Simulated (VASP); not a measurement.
Wanted: the native input for a VASP 6.6.1 run.

* Task: single point
* Functional: LDA
* Potentials or basis: VASP PAW LDA potentials, release 64 (Hg, Te)
* Cutoff: 520 eV
* k mesh: 4 × 4 × 4
* Occupations: fermi-dirac, width 0.1 eV
* Spin: no spin polarisation
* Dipole correction: no
* Further INCAR settings: ALGO = Normal; EDIFF = 1e-06; NBANDS = 26

The structure of HgTe lies in POSCAR:

```
HgTe
1.0
    2.9925180000     -3.4669290000      0.0000000000
    2.9925180000      3.4669290000      0.0000000000
    0.0000000000      0.0000000000      5.7981570000
Hg Te
2 2
Direct
    0.3430500000      0.6569500000      0.7500000000
    0.6569500000      0.3430500000      0.2500000000
    0.7931631686      0.2235451686      0.7500000000
    0.2151910000      0.7848090000      0.2500000000
```

These files were run (other wordings do the same):

INCAR

```
PREC     = Accurate       # precision mode
ENCUT    = 520            # plane-wave cutoff, eV
EDIFF    = 1E-6           # SCF threshold, eV
ISMEAR   = -1             # smearing method
SIGMA    = 0.1            # smearing width, eV
LREAL    = F              # projectors in reciprocal space
LASPH    = T              # aspherical terms in the spheres
NELM     = 100            # most SCF steps
ALGO     = Normal         # electronic algorithm
ISIF     = 2              # what is computed and relaxed
LWAVE    = F              # write WAVECAR
LCHARG   = T              # write CHGCAR
LELF     = T              # ELF
LVHAR    = T            
NBANDS   = 26             # bands
```

KPOINTS

```
Automatic mesh
0
Gamma
  4 4 4
```

Potentials or basis: VASP PAW LDA potentials, release 64 (Hg, Te).

Command:

```bash
$ cat potpaw_LDA.64/Hg/POTCAR potpaw_LDA.64/Te/POTCAR > POTCAR
$ mpirun -np 1 vasp_std > vasp.out
```

Results of the run:

```json
{
 "Pressure": "-4.5 GPa",
 "Largest force": "0.256 eV/Å",
 "Band gap on the k mesh": "zero (band 18 reaches 4.03 eV, above the bottom of band 19 at 2.03 eV)"
}
```

Caveat: spin-orbit coupling is left out, which moves the levels of the heavy elements.

Wall time 41 s on 1 thread of Intel(R) Xeon(R) 6975P-C (Granite Rapids), on a shared host, peak memory 0.24 GiB.
